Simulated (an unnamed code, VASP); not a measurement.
# BaZrO3 in VASP and in the unnamed code

```
Ba Zr O
1.0
     4.28946    0.00000    0.00000
     0.00000    4.28946    0.00000
     0.00000    0.00000    4.28946
Ba Zr O
1 1 3
Direct
  0.00000 0.00000 0.00000
  0.50000 0.50000 0.50000
  0.50000 0.50000 0.00000
  0.50000 0.00000 0.50000
  0.00000 0.50000 0.50000
```

Change from the starting cell: hydrostatic strain +2.0%.

Alike in both runs: task single point; functional PBE; k mesh 6 × 6 × 6; occupations fermi-dirac, width 0.02 eV; no spin polarisation.

```csv
,VASP,unnamed code
version,VASP 6.6.1,unnamed code
potentials or method,"VASP PAW PBE potentials, release 64 (Ba_sv, Zr_sv, O)","plane waves, PAW"
plane-wave cutoff (eV),520,420
valence electrons in the cell,40,40
```

|  | VASP | unnamed code | unnamed code less VASP |
| --- | --- | --- | --- |
| gap on the k mesh at the Fermi level (eV) | 3.03 | 3.07 | +0.042 |
| pressure (GPa) | -5.2 | -6.0 | -0.77 |

Spin-orbit coupling is off throughout.

Time and hardware:

- unnamed code: 1.2 s of wall time on 2 threads of an AMD EPYC 7R13 (Zen 3), started by `dft run input.yaml --threads 2 --pin off --max-ram 20275MiB --backend cpu --events-out ev --progress --plain --runs-dir out`.

Each time is that of a single run on a shared host, so it is rough. A run may also have computed things that aren't shown. The unnamed code was a development build. These times show the scale of the cost.
